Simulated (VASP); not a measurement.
## RbCl4: single point with PBE

The system is RbCl4, a sheet with vacuum.

```xyz
5
Lattice="4.7869 0.0000 0.0000 -2.3935 4.1456 0.0000 0.0000 0.0000 31.7063" Properties=species:S:1:pos:R:3 pbc="T T T"
Rb    0.0000    0.0000    9.0000
Cl    0.0000    2.7637    6.8394
Cl    2.3935    1.3819    6.8394
Cl    0.0000    2.7637   11.1606
Cl    2.3935    1.3819   11.1606
```

The cell was built from a structure type or drawn by symmetry, and may not be a known phase.

- Program: VASP 6.6.1
- Task: single point
- Functional: PBE
- Potentials or basis: VASP PAW PBE potentials, release 64 (Rb_sv, Cl)
- Cutoff: 520 eV
- k mesh: 12 × 12 × 1
- Occupations: gaussian, width 0.1 eV
- Spin: no spin polarisation

| Property | Result |
| --- | --- |
| Band gap on the k mesh | zero (an odd number of electrons rules out a gap without spin polarisation) |
| Work function of the upper face | 7.18 eV |
| Work function of the lower face | 7.18 eV |

Levels at points of the mesh, in eV from the Fermi level:
```csv
k point,band 14,band 15,band 16,band 17,band 18,band 19,band 20,band 21,band 22,band 23
"(0.00, 0.00, 0.00)",-2.35,-0.86,-0.67,-0.55,-0.55,-0.45,-0.45,5.27,6.60,6.77
"(0.50, 0.00, 0.00)",-1.93,-1.64,-1.31,-0.65,-0.64,0.35,0.38,6.77,7.28,7.79
```

It took 3.9 min on 1 thread of Intel(R) Xeon(R) 6975P-C (Granite Rapids) (shared host), peak memory 0.76 GiB.

Caveat: an odd number of electrons without spin polarisation forces a metal; a magnetic or distorted state may lie lower.
